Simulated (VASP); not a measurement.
# Si2HF in VASP: notebook

The runs below take Si2HF through single point, with LDA, PBEsol.

Everything below comes from runs of VASP 6.6.1. Logs are shortened: lines on timing, memory, paths and dates and some standing lists are left out, and cuts for length are marked.

**1. The cell of the first run**

The cell holds a slab with vacuum, 4 atoms: a = 3.893 Å, b = 3.893 Å, c = 31.052 Å, α = 90.00°, β = 90.00°, γ = 120.00°.

**2. Single point, LDA**

INCAR

```
PREC = Accurate ; ENCUT = 520
EDIFF = 1E-6 ; ISMEAR = 0
SIGMA = 0.01 ; LREAL = F
LASPH = T ; NELM = 120
ALGO = Normal ; ISIF = 2
LWAVE = F ; LCHARG = T
LDIPOL = T ; IDIPOL = 3
DIPOL = 0.5 0.5 0.321 ; GGA = CA
LELF = T ; LVHAR = T
LVACPOTAV = T ; NBANDS = 16
GGA_COMPAT = F ; NELMDL = -8
```

KPOINTS

```
regular mesh
0
Gamma
  6 6 1
```

POSCAR

```
Si2HF
1.0
    3.8933036668      0.0000000000      0.0000000000
   -1.9466518334      3.3716998801      0.0000000000
    0.0000000000      0.0000000000     31.0516000000
Si H F
2 1 1
Direct
    0.3333333333      0.6666666667      0.3335710816
    0.6666666667      0.3333333333      0.3106869026
    0.3333333333      0.6666666667      0.3816887294
    0.6666666667      0.3333333333      0.2590176683
```

Potentials or basis: VASP PAW LDA potentials, release 64 (Si, H, F).

Started as:

```bash
$ cat potpaw_LDA.64/Si/POTCAR potpaw_LDA.64/H/POTCAR potpaw_LDA.64/F/POTCAR > POTCAR
$ mpirun -np 1 vasp_std > vasp.out
```

OUTCAR:

```text
PREC = Accurate
   ENCUT = 520
   EDIFF = 1E-6
   ISMEAR = 0
   LREAL = F
   LASPH = T
   NELM = 120
   ISIF = 2
   GGA = CA
   NELMDL = -8

 ion  position               nearest neighbor table
   1  0.333  0.667  0.334-   3 1.49   2 2.36   2 2.36   2 2.36
   2  0.667  0.333  0.311-   4 1.60   1 2.36   1 2.36   1 2.36
   3  0.333  0.667  0.382-   1 1.49
   4  0.667  0.333  0.259-   2 1.60

  LATTYP: Found a hexagonal cell.
 ALAT       =     3.8933036668
 C/A-ratio  =     7.9756429648

  Lattice vectors:

 A1 = (   3.8933036668,   0.0000000000,   0.0000000000)
 A2 = (  -1.9466518334,   3.3716998801,   0.0000000000)
 A3 = (   0.0000000000,   0.0000000000,  31.0516000000)

Analysis of symmetry for initial positions (statically):
=====================================================================
 Subroutine PRICEL returns:
 Original cell was already a primitive cell.

 Routine SETGRP: Setting up the symmetry group for a
 hexagonal supercell.

 Subroutine GETGRP returns: Found  6 space group operations
 (whereof  6 operations were pure point group operations)
 out of a pool of 24 trial point group operations.

The static configuration has the point symmetry C_3v.

Analysis of symmetry for dynamics (positions and initial velocities):
=====================================================================
 Subroutine PRICEL returns:
 Original cell was already a primitive cell.

 Routine SETGRP: Setting up the symmetry group for a
 hexagonal supercell.

 Subroutine GETGRP returns: Found  6 space group operations
 (whereof  6 operations were pure point group operations)
 out of a pool of 24 trial point group operations.

The dynamic configuration has the point symmetry C_3v.

 Subroutine INISYM returns: Found  6 space group operations
 (whereof  6 operations are pure point group operations),
 and found     1 'primitive' translations

----------------------------------------------------------------------------------------

                                     Primitive cell

  volume of cell :     407.6160

  direct lattice vectors                    reciprocal lattice vectors
     3.893303667  0.000000000  0.000000000     0.256851272  0.148293151  0.000000000
    -1.946651833  3.371699880  0.000000000     0.000000000  0.296586302  0.000000000
     0.000000000  0.000000000 31.051600000     0.000000000  0.000000000  0.032204460

  length of vectors
     3.893303667  3.893303667 31.051600000     0.296586302  0.296586302  0.032204460

  position of ions in fractional coordinates (direct lattice)
     0.333333333  0.666666667  0.333571082
     0.666666667  0.333333333  0.310686903
     0.333333333  0.666666667  0.381688729
     0.666666667  0.333333333  0.259017668

  ion indices of the primitive-cell ions
   primitive index   ion index
                 1           1
                 2           2
                 3           3
                 4           4

----------------------------------------------------------------------------------------

 KPOINTS: regular mesh

Automatic generation of k-mesh.
 Grid dimensions read from file:
 generate k-points for:    6    6    1

 Generating k-lattice:

  Cartesian coordinates                     Fractional coordinates (reciprocal lattice)
     0.042808545  0.024715525  0.000000000     0.166666667  0.000000000  0.000000000
     0.000000000  0.049431050  0.000000000     0.000000000  0.166666667  0.000000000
     0.000000000  0.000000000  0.032204460     0.000000000  0.000000000  1.000000000

  Length of vectors
     0.049431050  0.049431050  0.032204460

  Shift w.r.t. Gamma in fractional coordinates (k-lattice)
     0.000000000  0.000000000  0.000000000

 Subroutine IBZKPT returns following result:
 ===========================================

 Found      7 irreducible k-points:

 Following reciprocal coordinates:
            Coordinates               Weight
  0.000000  0.000000  0.000000      1.000000
  0.166667  0.000000  0.000000      6.000000
  0.333333  0.000000  0.000000      6.000000
  0.500000  0.000000  0.000000      3.000000
  0.166667  0.166667  0.000000      6.000000
  0.333333  0.166667  0.000000     12.000000
  0.333333  0.333333  0.000000      2.000000
   k-points           NKPTS =      7   k-points in BZ     NKDIM =      7   number of bands    NBANDS=     16
   number of dos      NEDOS =    301   number of ions     NIONS =      4
   total plane-waves  NPLWV = 216000
   dimension x,y,z NGX =    30 NGY =   30 NGZ =  240
   dimension x,y,z NGXF=    60 NGYF=   60 NGZF=  480
   ions per type =               2   1   1
   NGX,Y,Z   is equivalent  to a cutoff of  12.81, 12.81, 12.85 a.u.
   NGXF,Y,Z  is equivalent  to a cutoff of  25.62, 25.62, 25.70 a.u.
 SYSTEM =  unknown system
   PREC   = accura    normal or accurate (medium, high low for compatibility)
   ISTART =      0    job   : 0-new  1-cont  2-samecut
   ICHARG =      2    charge: 1-file 2-atom 10-const
   ISPIN  =      1    spin polarized calculation?
   LNONCOLLINEAR =      F non collinear calculations
   LSORBIT =      F    spin-orbit coupling
   LASPH  =      T    aspherical Exc in radial PAW
   ENCUT  =  520.0 eV  38.22 Ry    6.18 a.u.   7.24  7.24 57.74*2*pi/ulx,y,z
   NELM   =    120;   NELMIN=  2; NELMDL= -8     # of ELM steps
   EDIFF  = 0.1E-05   stopping-criterion for ELM
   LREAL  =      F    real-space projection
   EDIFFG = 0.1E-04   stopping-criterion for IOM
   NSW    =      0    number of steps for IOM
   IBRION =     -1    ionic relax: 0-MD 1-quasi-New 2-CG
   NFREE  =      0    steps in history (QN), initial steepest desc. (CG)
   ISIF   =      2    stress and relaxation
   ISYM   =      2    0-nonsym 1-usesym 2-fastsym
   POTIM  = 0.5000    time-step for ionic-motion
   TEBEG  =    0.0;   TEEND  =   0.0 temperature during run
   PSTRESS=    0.0 pullay stress
   NELECT =      16.0000    total number of electrons
   NUPDOWN=      -1.0000    fix difference up-down
   EMIN   =  10.00;   EMAX   =-10.00  energy-range for DOS
   EFERMI =   0.00;   METHOD = LEGACY
   ISMEAR =     0;   SIGMA  =   0.01  broadening in eV -4-tet -1-fermi 0-gaus
   EFERMI_NEDOS =   21; number of points for ismear=-14 and -15
   IALGO  =     38    algorithm
   IMIX   =      4    mixing-type and parameters
     AMIX     =   0.40;   BMIX     =  1.00
     AMIX_MAG =   1.60;   BMIX_MAG =  1.00
  volume/ion in A,a.u.               =     101.90       687.68
  Fermi-wavevector in a.u.,A,eV,Ry     =   0.556371  1.051389  4.211665  0.309549
  Thomas-Fermi vector in A             =   1.590509
   LORBIT       =      0    0 simple, 1 ext, 2 COOP (PROOUT), +10 PAW based schemes
   GGA     = CA    functional components
   LHFCALC =     F    Hartree Fock is set to
   AEXX    =    0.0000 exact exchange contribution
   IVDW    =     0    specifies the selected vdW correction
   LEPSILON=     F    determine dielectric tensor
   LRPA    =     F    only Hartree local field effects (RPA)
 non-spin polarized calculation
 Gauss-broadening in eV      SIGMA  =   0.01
  energy-cutoff  :      520.00
  volume of cell :      407.62
 maximum number of plane-waves:     11005
 NGX is ok and might be reduce to    30
   NGX = 15   NGY = 15   NGZ =115

 number of electron      15.9999991 magnetization

 dipolmoment           0.000000      0.000000     -0.145198 electrons x Angstroem

 Free energy of the ion-electron system (eV)
  ---------------------------------------------------
  ext. energy  EPLUGINS =         0.00000000
  ---------------------------------------------------
  free energy    TOTEN  =       -20.78672513 eV

  energy without entropy =      -20.78672513  energy(sigma->0) =      -20.78672513

 E-fermi :  -4.5335     XC(G=0):  -1.7153

 val. band max:       -4.6051470269   @ k =   0.0000   0.0000   0.0000
 cond. band min:      -3.0660920871   @ k =   0.0000   0.0000   0.0000
 fundamental gap:      1.5390549398
 Fermi energy:        -4.5335331881

 k-point     1 :       0.0000    0.0000    0.0000
  band No.  band energies     occupation
      1     -28.6388      2.00000
      2     -14.9815      2.00000
      3     -11.4807      2.00000
      4      -9.6327      2.00000
      5      -9.6327      2.00000
      6      -8.6606      2.00000
[... 8 lines left out ...]
     15       1.3795      0.00000
     16       2.0353      0.00000

 k-point     2 :       0.1667    0.0000    0.0000
  band No.  band energies     occupation
      1     -28.6329      2.00000
      2     -14.7047      2.00000
      3     -11.4837      2.00000
      4      -9.7916      2.00000
      5      -9.6690      2.00000
      6      -8.5895      2.00000
[... 8 lines left out ...]
     15       1.5743      0.00000
     16       2.1935      0.00000

 k-point     3 :       0.3333    0.0000    0.0000
  band No.  band energies     occupation
      1     -28.6211      2.00000
      2     -13.9347      2.00000
      3     -11.6475      2.00000
      4     -10.0699      2.00000
      5      -9.7420      2.00000
      6      -9.0092      2.00000
[... 8 lines left out ...]
     15       2.7984      0.00000
     16       3.2347      0.00000

 k-point     4 :       0.5000    0.0000    0.0000
  band No.  band energies     occupation
      1     -28.6152      2.00000
      2     -13.1972      2.00000
      3     -12.0951      2.00000
      4     -10.2050      2.00000
      5      -9.7788      2.00000
      6      -9.5270      2.00000
[... 8 lines left out ...]
     15       3.7720      0.00000
     16       3.7906      0.00000

 k-point     5 :       0.1667    0.1667    0.0000
  band No.  band energies     occupation
      1     -28.6240      2.00000
      2     -14.1762      2.00000
      3     -11.5561      2.00000
      4      -9.9501      2.00000
      5      -9.7784      2.00000
      6      -8.7520      2.00000
[... 8 lines left out ...]
     15       2.0125      0.00000
     16       2.6183      0.00000

 k-point     6 :       0.3333    0.1667    0.0000
  band No.  band energies     occupation
      1     -28.6152      2.00000
      2     -13.2864      2.00000
      3     -11.9433      2.00000
      4     -10.1150      2.00000
      5      -9.8733      2.00000
      6      -9.4086      2.00000
[... 8 lines left out ...]
     15       3.1651      0.00000
     16       3.7403      0.00000

 k-point     7 :       0.3333    0.3333    0.0000
  band No.  band energies     occupation
      1     -28.6123      2.00000
      2     -12.6069      2.00000
      3     -12.3904      2.00000
      4     -10.1609      2.00000
      5      -9.8414      2.00000
      6      -9.6706      2.00000
[... 8 lines left out ...]
     15       3.7729      0.00000
     16       4.1315      0.00000

------------------------ aborting loop because EDIFF is reached ----------------------------------------

  FORCE on cell =-STRESS in cart. coord.  units (eV):
  Direction    XX          YY          ZZ          XY          YZ          ZX
  --------------------------------------------------------------------------------------
  -------------------------------------------------------------------------------------
  Total       -0.5867915     -0.5867915      0.2436675      0.0000000      0.0000000     -0.0000000
  in kB       -2.3064457     -2.3064457      0.9577609      0.0000000      0.0000000     -0.0000000
  external PRESSURE =      -1.2183769 kB  Pullay stress =       0.0000000 kB

 VOLUME and BASIS-vectors are now :
 -----------------------------------------------------------------------------
  energy-cutoff  :      520.00
  volume of cell :      407.62
      direct lattice vectors                 reciprocal lattice vectors
     3.893303667  0.000000000  0.000000000     0.256851272  0.148293151  0.000000000
    -1.946651833  3.371699880  0.000000000     0.000000000  0.296586302  0.000000000
     0.000000000  0.000000000 31.051600000     0.000000000  0.000000000  0.032204460

 POSITION                                       TOTAL-FORCE (eV/Angst)
 -----------------------------------------------------------------------------------
     -0.00000      2.24780     10.35792         0.000000      0.000000     -0.345907
      1.94665      1.12390      9.64733        -0.000000      0.000000      0.292941
     -0.00000      2.24780     11.85205        -0.000000      0.000000      0.164687
      1.94665      1.12390      8.04291         0.000000     -0.000000     -0.111721
 -----------------------------------------------------------------------------------
    total drift:                               -0.000000      0.000000      0.000261

  FREE ENERGIE OF THE ION-ELECTRON SYSTEM (eV)
  ---------------------------------------------------
  free  energy   TOTEN  =       -20.7867251262 eV

  energy  without entropy=      -20.7867251262  energy(sigma->0) =      -20.78672513

 vacuum level on the upper side and lower side of the slab         0.327         2.328
```

Run time: 2.6 min. Hardware: 1 thread of Intel Xeon (Emerald Rapids), shared host; peak memory 0.39 GiB.

What came out:

```yaml
Free_energy: -20.7867 eV
Largest_force: 0.346 eV/Å
Band_gap_on_the_k_mesh: 1.54 eV
```

Forces in eV/Å, atoms in the order of the input:
```
Si   0.000  0.000 -0.346
Si   0.000  0.000  0.293
H    0.000  0.000  0.165
F    0.000  0.000 -0.112
```

Levels at points of the mesh, in eV from the valence-band top:
```
           k point  band 6  band 7  band 8  band 9  band 10  band 11
(0.00, 0.00, 0.00)   -4.06    0.00    0.00    1.54     3.74     3.80
(0.50, 0.00, 0.00)   -4.92   -2.86   -1.29    1.84     3.05     5.13
```

**3. Single point, PBEsol**

INCAR

```
SYSTEM = Si2HF
PREC = Accurate ; ENCUT = 520
EDIFF = 1E-6 ; ISMEAR = 0
SIGMA = 0.5 ; LREAL = .FALSE.
LASPH = .TRUE. ; NELM = 120
ALGO = Normal ; ISIF = 2
LWAVE = .FALSE. ; LCHARG = .FALSE.
LDIPOL = .TRUE. ; IDIPOL = 3
DIPOL = 0.5 0.5 0.321 ; GGA = PS
NBANDS = 16 ; GGA_COMPAT = .FALSE.
NELMDL = -8
```

KPOINTS

```
Automatic mesh
0
G
  6 6 1
  0 0 0
```

POSCAR is that of step 2.

Potentials or basis: VASP PAW PBE potentials, release 64 (Si, H, F).

Started as:

```bash
$ cat potpaw_PBE.64/Si/POTCAR potpaw_PBE.64/H/POTCAR potpaw_PBE.64/F/POTCAR > POTCAR
$ mpirun -np 1 vasp_std > vasp.out
```

OUTCAR:

```text
SYSTEM = Si2HF
   PREC = Accurate
   ENCUT = 520
   EDIFF = 1E-6
   ISMEAR = 0
   LREAL = .FALSE.
   LASPH = .TRUE.
   NELM = 120
   ISIF = 2
   GGA = PS
   NELMDL = -8

 ion  position               nearest neighbor table
   1  0.333  0.667  0.334-   3 1.49   2 2.36   2 2.36   2 2.36
   2  0.667  0.333  0.311-   4 1.60   1 2.36   1 2.36   1 2.36
   3  0.333  0.667  0.382-   1 1.49
   4  0.667  0.333  0.259-   2 1.60

  LATTYP: Found a hexagonal cell.
 ALAT       =     3.8933036668
[... 317 lines left out ...]
  --------------------------------------------------------------------------------------
  -------------------------------------------------------------------------------------
  Total       -0.0166011     -0.0166011      1.1205038      0.0000000      0.0000000      0.0000000
  in kB       -0.0652522     -0.0652522      4.4042578      0.0000000      0.0000000      0.0000000
  external PRESSURE =       1.4245845 kB  Pullay stress =       0.0000000 kB

 VOLUME and BASIS-vectors are now :
 -----------------------------------------------------------------------------
  energy-cutoff  :      520.00
  volume of cell :      407.62
      direct lattice vectors                 reciprocal lattice vectors
     3.893303667  0.000000000  0.000000000     0.256851272  0.148293151  0.000000000
    -1.946651833  3.371699880  0.000000000     0.000000000  0.296586302  0.000000000
     0.000000000  0.000000000 31.051600000     0.000000000  0.000000000  0.032204460

 POSITION                                       TOTAL-FORCE (eV/Angst)
 -----------------------------------------------------------------------------------
     -0.00000      2.24780     10.35792        -0.000000     -0.000000     -0.209850
      1.94665      1.12390      9.64733         0.000000      0.000000      0.538828
     -0.00000      2.24780     11.85205        -0.000000      0.000000      0.209407
      1.94665      1.12390      8.04291         0.000000     -0.000000     -0.538385
 -----------------------------------------------------------------------------------
    total drift:                               -0.000000      0.000000      0.000247

  FREE ENERGIE OF THE ION-ELECTRON SYSTEM (eV)
  ---------------------------------------------------
  free  energy   TOTEN  =       -19.9592350764 eV

  energy  without entropy=      -19.9567945149  energy(sigma->0) =      -19.95801480

 vacuum level on the upper side and lower side of the slab         0.354         2.257
```

stdout:

```text
POSCAR found type information on POSCAR SiH F
 POSCAR found :  3 types and       4 ions
 scaLAPACK will be used
 -----------------------------------------------------------------------------
|                                                                             |
|                                                                             |
|     You enforced a specific xc type in the INCAR file but a different       |
|     I HOPE YOU KNOW WHAT YOU ARE DOING!                                     |
|                                                                             |
 -----------------------------------------------------------------------------

 LDA part: xc-table for (Slater+PW92), standard interpolation
 POSCAR, INCAR and KPOINTS ok, starting setup
 FFT: planning ... GRIDC
 FFT: planning ... GRID_SOFT
 FFT: planning ... GRID
 WAVECAR not read
 entering main loop
```

Run time: 94 s. Hardware: 1 thread of Intel Xeon 8481C, shared host; peak memory 0.51 GiB.

Results:

```yaml
Free_energy: -19.9592 eV
Largest_force: 0.539 eV/Å
Band_gap_on_the_k_mesh: 1.57 eV
```

Forces in eV/Å, atoms in the order of the input:
```
Si   0.000  0.000 -0.210
Si   0.000  0.000  0.539
H    0.000  0.000  0.209
F    0.000  0.000 -0.538
```

Caveat: so wide a smearing shifts energies and pressures; the PAW data sets were made with another functional, which shifts forces and pressure a little.
